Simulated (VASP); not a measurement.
# BeTe3 (Im-3m) in VASP: relaxation of cell and atoms with PBE

Aim: the relaxation of cell and atoms of BeTe3 with PBE.

All numbers are computed with VASP 6.6.1; they aren't measurements. Logs are shortened: lines on timing, memory, paths and dates and some standing lists are left out, and cuts for length are marked.

## Step 1: The cell of the first run

It takes space group Im-3m (No. 229, cubic). The conventional cell has a = 6.215 Å, b = 6.215 Å, c = 6.215 Å, α = 90.00°, β = 90.00°, γ = 90.00°. Within 4.1 Å of Be (site symmetry m-3m) lie 6 Te at 3.11 Å. Te (site symmetry 4/mmm) has 2 Be at 3.11 Å and 4 Te at 3.11 Å within 4.1 Å.

The cell was generated, and may not be a known phase.

## Step 2: Relaxation of cell and atoms, PBE

INCAR

```
PREC = Accurate
ENCUT = 600
EDIFF = 1E-7
ISMEAR = 0
SIGMA = 0.2
LREAL = False
LASPH = True
NELM = 120
ALGO = Normal
ISIF = 3
LWAVE = False
LCHARG = False
GGA = PE
IBRION = 2
NSW = 36
EDIFFG = -0.08
GGA_COMPAT = False
NELMIN = 4
```

KPOINTS

```
regular mesh
0
Gamma
  5 5 5
```

POSCAR

```
BeTe3
1.0
   -3.1074415600      3.1074415600      3.1074415600
    3.1074415600     -3.1074415600      3.1074415600
    3.1074415600      3.1074415600     -3.1074415600
Be Te
1 3
Direct
    0.0000000000      0.0000000000      0.0000000000
    0.0000000000      0.5000000000      0.5000000000
    0.5000000000      0.0000000000      0.5000000000
    0.5000000000      0.5000000000      0.0000000000
```

Potentials or basis: VASP PAW PBE potentials, release 64 (Be, Te).

Launch:

```
> cat potpaw_PBE.64/Be/POTCAR potpaw_PBE.64/Te/POTCAR > POTCAR
> mpirun -np 1 vasp_std > vasp.out
```

OUTCAR:

```text
PREC = Accurate
   ENCUT = 600
   EDIFF = 1E-7
   ISMEAR = 0
   LREAL = False
   LASPH = True
   NELM = 120
   ISIF = 3
   GGA = PE
   IBRION = 2
   NSW = 36
   EDIFFG = -0.08
   NELMIN = 4

 ion  position               nearest neighbor table
   1  0.000  0.000  0.000-
   2  0.000  0.500  0.500-   3 3.11   4 3.11   4 3.11   3 3.11
   3  0.500  0.000  0.500-   2 3.11   4 3.11   4 3.11   2 3.11
   4  0.500  0.500  0.000-   2 3.11   3 3.11   3 3.11   2 3.11

  LATTYP: Found a body centered cubic cell.
 ALAT       =     6.2148831200

  Lattice vectors:

 A1 = (  -3.1074415600,   3.1074415600,   3.1074415600)
 A2 = (   3.1074415600,  -3.1074415600,   3.1074415600)
 A3 = (   3.1074415600,   3.1074415600,  -3.1074415600)

Analysis of symmetry for initial positions (statically):
=====================================================================
 Subroutine PRICEL returns:
 Original cell was already a primitive cell.

 Routine SETGRP: Setting up the symmetry group for a
 body centered cubic supercell.

 Subroutine GETGRP returns: Found 48 space group operations
 (whereof 48 operations were pure point group operations)
 out of a pool of 48 trial point group operations.

The static configuration has the point symmetry O_h .

Analysis of symmetry for dynamics (positions and initial velocities):
=====================================================================
 Subroutine PRICEL returns:
 Original cell was already a primitive cell.

 Routine SETGRP: Setting up the symmetry group for a
 body centered cubic supercell.

 Subroutine GETGRP returns: Found 48 space group operations
 (whereof 48 operations were pure point group operations)
 out of a pool of 48 trial point group operations.

The dynamic configuration has the point symmetry O_h .

 Subroutine INISYM returns: Found 48 space group operations
 (whereof 48 operations are pure point group operations),
 and found     1 'primitive' translations

----------------------------------------------------------------------------------------

                                     Primitive cell

  volume of cell :     120.0242

  direct lattice vectors                    reciprocal lattice vectors
    -3.107441560  3.107441560  3.107441560     0.000000000  0.160904072  0.160904072
     3.107441560 -3.107441560  3.107441560     0.160904072  0.000000000  0.160904072
     3.107441560  3.107441560 -3.107441560     0.160904072  0.160904072  0.000000000

  length of vectors
     5.382246663  5.382246663  5.382246663     0.227552721  0.227552721  0.227552721

  position of ions in fractional coordinates (direct lattice)
     0.000000000  0.000000000  0.000000000
     0.000000000  0.500000000  0.500000000
     0.500000000  0.000000000  0.500000000
     0.500000000  0.500000000  0.000000000

  ion indices of the primitive-cell ions
   primitive index   ion index
                 1           1
                 2           2
                 3           3
                 4           4

----------------------------------------------------------------------------------------

 KPOINTS: regular mesh

Automatic generation of k-mesh.
 Grid dimensions read from file:
 generate k-points for:    5    5    5

 Generating k-lattice:

  Cartesian coordinates                     Fractional coordinates (reciprocal lattice)
     0.000000000  0.032180814  0.032180814     0.200000000  0.000000000  0.000000000
     0.032180814  0.000000000  0.032180814     0.000000000  0.200000000  0.000000000
     0.032180814  0.032180814  0.000000000     0.000000000  0.000000000  0.200000000

  Length of vectors
     0.045510544  0.045510544  0.045510544

  Shift w.r.t. Gamma in fractional coordinates (k-lattice)
     0.000000000  0.000000000  0.000000000

 Subroutine IBZKPT returns following result:
 ===========================================

 Found     10 irreducible k-points:

 Following reciprocal coordinates:
            Coordinates               Weight
  0.000000  0.000000  0.000000      1.000000
  0.200000  0.000000  0.000000     12.000000
  0.400000  0.000000  0.000000     12.000000
  0.200000  0.200000  0.000000     24.000000
  0.400000  0.200000  0.000000     24.000000
  0.200000  0.200000  0.200000      8.000000
 -0.200000  0.200000  0.200000      6.000000
 -0.400000  0.400000  0.200000     24.000000
 -0.400000 -0.400000  0.200000      8.000000
 -0.400000  0.400000  0.400000      6.000000
   k-points           NKPTS =     10   k-points in BZ     NKDIM =     10   number of bands    NBANDS=     14
   number of dos      NEDOS =    301   number of ions     NIONS =      4
   total plane-waves  NPLWV = 110592
   dimension x,y,z NGX =    48 NGY =   48 NGZ =   48
   dimension x,y,z NGXF=    96 NGYF=   96 NGZF=   96
   ions per type =               1   3
   NGX,Y,Z   is equivalent  to a cutoff of  14.83, 14.83, 14.83 a.u.
   NGXF,Y,Z  is equivalent  to a cutoff of  29.65, 29.65, 29.65 a.u.
 SYSTEM =  unknown system
   PREC   = accura    normal or accurate (medium, high low for compatibility)
   ISTART =      0    job   : 0-new  1-cont  2-samecut
   ICHARG =      2    charge: 1-file 2-atom 10-const
   ISPIN  =      1    spin polarized calculation?
   LNONCOLLINEAR =      F non collinear calculations
   LSORBIT =      F    spin-orbit coupling
   LASPH  =      T    aspherical Exc in radial PAW
   ENCUT  =  600.0 eV  44.10 Ry    6.64 a.u.  10.75 10.75 10.75*2*pi/ulx,y,z
   NELM   =    120;   NELMIN=  4; NELMDL= -5     # of ELM steps
   EDIFF  = 0.1E-06   stopping-criterion for ELM
   LREAL  =      F    real-space projection
   EDIFFG = -.8E-01   stopping-criterion for IOM
   NSW    =     36    number of steps for IOM
   IBRION =      2    ionic relax: 0-MD 1-quasi-New 2-CG
   NFREE  =      1    steps in history (QN), initial steepest desc. (CG)
   ISIF   =      3    stress and relaxation
   ISYM   =      2    0-nonsym 1-usesym 2-fastsym
   POTIM  = 0.5000    time-step for ionic-motion
   TEBEG  =    0.0;   TEEND  =   0.0 temperature during run
   PSTRESS=    0.0 pullay stress
   NELECT =      20.0000    total number of electrons
   NUPDOWN=      -1.0000    fix difference up-down
   EMIN   =  10.00;   EMAX   =-10.00  energy-range for DOS
   EFERMI =   0.00;   METHOD = LEGACY
   ISMEAR =     0;   SIGMA  =   0.20  broadening in eV -4-tet -1-fermi 0-gaus
   EFERMI_NEDOS =   21; number of points for ismear=-14 and -15
   IALGO  =     38    algorithm
   IMIX   =      4    mixing-type and parameters
     AMIX     =   0.40;   BMIX     =  1.00
     AMIX_MAG =   1.60;   BMIX_MAG =  1.00
  volume/ion in A,a.u.               =      30.01       202.49
  Fermi-wavevector in a.u.,A,eV,Ry     =   0.900869  1.702396 11.042023  0.811566
  Thomas-Fermi vector in A             =   2.023880
   LORBIT       =      0    0 simple, 1 ext, 2 COOP (PROOUT), +10 PAW based schemes
   GGA     = PE    functional components
   LHFCALC =     F    Hartree Fock is set to
   AEXX    =    0.0000 exact exchange contribution
   IVDW    =     0    specifies the selected vdW correction
   LEPSILON=     F    determine dielectric tensor
   LRPA    =     F    only Hartree local field effects (RPA)
 conjugate gradient relaxation of ions
 non-spin polarized calculation
 Gauss-broadening in eV      SIGMA  =   0.20
  energy-cutoff  :      600.00
  volume of cell :      120.02
 maximum number of plane-waves:      4093
 NGX is ok and might be reduce to    48

--------------------------------------- Ionic step        1  -------------------------------------------

 number of electron      20.0000000 magnetization

 Free energy of the ion-electron system (eV)
  ---------------------------------------------------
  ext. energy  EPLUGINS =         0.00000000
  ---------------------------------------------------
  free energy    TOTEN  =       -11.76397789 eV

  energy without entropy =      -11.68727360  energy(sigma->0) =      -11.72562574

------------------------ aborting loop because EDIFF is reached ----------------------------------------

  FORCE on cell =-STRESS in cart. coord.  units (eV):
  Direction    XX          YY          ZZ          XY          YZ          ZX
  --------------------------------------------------------------------------------------
  -------------------------------------------------------------------------------------
  Total       -3.1517964     -3.1517964     -3.1517964     -0.0000000      0.0000000     -0.0000000
  in kB      -42.0726474    -42.0726474    -42.0726474     -0.0000000      0.0000000     -0.0000000
  external PRESSURE =     -42.0726474 kB  Pullay stress =       0.0000000 kB
[... 61 lines left out ...]
  energy  without entropy=      -11.8753493037  energy(sigma->0) =      -11.90266746

--------------------------------------- Ionic step        3  -------------------------------------------

 number of electron      20.0000001 magnetization

 Free energy of the ion-electron system (eV)
  ---------------------------------------------------
  ext. energy  EPLUGINS =         0.00000000
  ---------------------------------------------------
  free energy    TOTEN  =       -11.93345234 eV

  energy without entropy =      -11.87683578  energy(sigma->0) =      -11.90514406

 E-fermi :   6.3652     XC(G=0):  -9.3760

 val. band max:        6.1778731335   @ k =   0.2000   0.0000   0.0000
 cond. band min:       6.4080723430   @ k =  -0.4000   0.4000   0.2000
 fundamental gap:      0.2301992095
 Fermi energy:         6.3652068644

 k-point     1 :       0.0000    0.0000    0.0000
  band No.  band energies     occupation
      1      -7.3406      2.00000
      2      -3.2245      2.00000
      3      -3.2245      2.00000
      4       1.5263      2.00000
      5       1.5263      2.00000
      6       1.5263      2.00000
      7       3.5900      2.00000
      8       3.5900      2.00000
      9       3.5900      2.00000
     10       5.0714      2.00000
     11       8.8787      0.00000
     12       8.8787      0.00000
     13       8.8787      0.00000
     14       9.4364      0.00000
[... 182 lines left out ...]
  FREE ENERGIE OF THE ION-ELECTRON SYSTEM (eV)
  ---------------------------------------------------
  free  energy   TOTEN  =       -11.9334523406 eV

  energy  without entropy=      -11.8768357825  energy(sigma->0) =      -11.90514406

 reached required accuracy - stopping structural energy minimisation
```

Run time: 97 s. Hardware: 1 thread of Intel Xeon 8481C, shared host; peak memory 0.33 GiB.

Results:

```
Free energy                           : -11.9335 eV
Relaxed volume                        : 27.08 Å³/atom
Relaxed cell                          : a = 5.201 Å, b = 5.201 Å, c = 5.201 Å, α = 109.47°, β = 109.47°, γ = 109.47°
Space group after relaxing (to 0.1 Å) : Im-3m (No. 229)
Energy gained by relaxing             : 42.4 meV/atom
Ionic steps                           : 3
Pressure after relaxing               : 0.0 GPa
Band gap on the k mesh                : zero (bands 10 and 11 overlap by 1.04 eV)
```

The path:
```
step  energy change (eV)  largest force (eV/Å)  pressure (GPa)  volume (Å³)
   1              0.0000                0.0000           -4.21       120.02
   2             -0.1660                0.0000            0.76       106.85
   3             -0.1695                0.0000            0.01       108.33
```

Final structure:
```yaml
crystal:
  lattice:
    - [-3.00301, 3.00301, 3.00301]
    - [3.00301, -3.00301, 3.00301]
    - [3.00301, 3.00301, -3.00301]
  atoms:
    - { symbol: Be, position: [0.00000, 0.00000, 0.00000] }
    - { symbol: Te, position: [0.00000, 0.50000, 0.50000] }
    - { symbol: Te, position: [0.50000, 0.00000, 0.50000] }
    - { symbol: Te, position: [0.50000, 0.50000, 0.00000] }
```

Caveat: spin-orbit coupling is left out, which moves the levels of the heavy elements.

The gap in the log of VASP goes by the Fermi energy; the results here count the filled bands.